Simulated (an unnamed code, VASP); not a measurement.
## Two plane-wave programs on In3GaP4

File POSCAR:

```
In3GaP4
1.0
    5.8497392352      0.0000000000      0.0000000000
    0.0000000000      5.8497392352      0.0000000000
    0.0000000000      0.0000000000      5.8497392352
Ga P In
1 4 3
Direct
    0.0000000000      0.0000000000      0.0000000000
    0.2388565405      0.2388565405      0.2388565405
    0.7611434595      0.7611434595      0.2388565405
    0.7611434595      0.2388565405      0.7611434595
    0.2388565405      0.7611434595      0.7611434595
    0.5000000000      0.5000000000      0.0000000000
    0.5000000000      0.0000000000      0.5000000000
    0.0000000000      0.5000000000      0.5000000000
```

File INCAR.step1:

```
PREC = Accurate ; ENCUT = 520
ISMEAR = 0 ; SIGMA = 0.01
LREAL = F ; LASPH = T
NELM = 60 ; NBANDS = 46
GGA = PE ; ALGO = Normal
EDIFF = 1E-4 ; LWAVE = T
LCHARG = F
```

INCAR.step2

```
PREC = Accurate ; ENCUT = 520
EDIFF = 1E-6 ; ISMEAR = 0
SIGMA = 0.01 ; LREAL = F
LASPH = T ; NELM = 60
ALGO = Normal ; ISIF = 2
LWAVE = F ; LCHARG = T
METAGGA = R2SCAN ; LMIXTAU = T
LELF = T ; LVHAR = T
NBANDS = 46 ; ISTART = 1
```

Contents of KPOINTS:

```
regular mesh
0
Gamma
  4 4 4
```

Input for the unnamed code:

```yaml
crystal:
  lattice:
    - [5.8497392352, 0.0, 0.0]
    - [0.0, 5.8497392352, 0.0]
    - [0.0, 0.0, 5.8497392352]
  atoms:
    - { symbol: Ga, position: [0.0, 0.0, 0.0] }
    - { symbol: P, position: [0.2388565405, 0.2388565405, 0.2388565405] }
    - { symbol: In, position: [0.5, 0.5, 0.0] }
    - { symbol: P, position: [0.7611434595, 0.7611434595, 0.2388565405] }
    - { symbol: In, position: [0.5, 0.0, 0.5] }
    - { symbol: P, position: [0.7611434595, 0.2388565405, 0.7611434595] }
    - { symbol: In, position: [0.0, 0.5, 0.5] }
    - { symbol: P, position: [0.2388565405, 0.7611434595, 0.7611434595] }
kpoints:
  mp_grid: { grid: [4, 4, 4] }
hamiltonian:
  xc: r2scan
scf:
  occupations: { method: fixed }
  n_extra_bands: 6
output:
  forces: true
  stress: true
  eigenvalues: true
```

Alike in both runs: task single point; functional r2SCAN; k mesh 4 × 4 × 4; no spin polarisation.

|  | VASP | unnamed code |
| --- | --- | --- |
| version | VASP 6.6.1 | unnamed code |
| potentials or method | VASP PAW PBE potentials, release 64 (Ga_d, P, In_d) | plane waves, PAW |
| plane-wave cutoff (eV) | 520 | 500 |
| occupations | gaussian, width 0.01 eV | fixed |
| valence electrons in the cell | 72 | 72 |

The unnamed code gave:

- gap on the k mesh at the Fermi level (eV): 1.04
- pressure (GPa): -2.0
- rms of the force components (eV/Å): 0.009

Q: What did VASP give for the same quantities?

A: gap on the k mesh at the Fermi level (eV): 1.03; pressure (GPa): -2.1; rms of the force components (eV/Å): 0.012.

VASP's potentials were made for PBE, not for r2SCAN.

Time and hardware:

|  | unnamed code | VASP |
| --- | --- | --- |
| wall time | 10 s | not given |
| run on | 2 threads | 1 core |
| processor | Arm Neoverse V1 | Intel Xeon 6975P-C (Granite Rapids) |
| launch command | `dft run input.yaml --threads 2 --pin off --max-ram 3686MiB --backend cpu --events-out ev --progress --plain --runs-dir out` | `mpirun -np 1 vasp_std > vasp.out` |

Each run was timed once on a shared host, so it is rough. A time includes anything else that the run computed. The unnamed code was a development build. These times show the scale of the cost.
